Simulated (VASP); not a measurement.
CdI2:

```xyz
3
Lattice="4.2998 0.0000 0.0000 -2.1499 3.7238 0.0000 0.0000 0.0000 6.9493" Properties=species:S:1:pos:R:3 pbc="T T T"
I     2.1499    1.2413    5.2175
I     0.0000    2.4825    1.7318
Cd    0.0000    0.0000    0.0000
```

This cell differs from its parent crystal: volume scaled by 1.04.

Base run:

- Program: VASP 6.6.1
- Functional: PBEsol
- Potentials or basis: VASP PAW PBE potentials, release 64 (I, Cd)
- Cutoff: 500 eV
- k mesh: 7 × 7 × 4
- Occupations: fermi-dirac, width 0.05 eV
- Spin: no spin polarisation

Its results: band gap on the k mesh 2.24 eV, indirect (least direct gap 2.36 eV); pressure -1.5 GPa; largest force 0.272 eV/Å.

Q: The run is repeated on the same cell with these changes: functional from PBEsol to PBE. What comes out?

A: Band gap on the k mesh 2.35 eV, indirect (least direct gap 2.47 eV); pressure 0.6 GPa; largest force 0.066 eV/Å.

PBE binds less tightly than PBEsol, so the same cell stands under more pressure.

Caveats: spin-orbit coupling is left out, which moves the levels of the heavy elements; this functional lacks dispersion, which binds the layers, so the pressure and a relaxed spacing across them are unreliable; the PAW data sets were made with another functional, which shifts forces and pressure a little (some runs).

A k mesh can miss the band edges.

Wall-clock times with 3 atoms in the input: PBE single point, 18 s on one MPI rank of Intel Xeon 6975P-C (Granite Rapids); PBEsol single point, 39 s on one MPI rank of Intel Xeon Platinum 8259CL (Skylake/Cascade Lake). Launch command: `mpirun -np 1 vasp_std > vasp.out`. This isn't a like-for-like benchmark. The hosts were shared with other jobs.
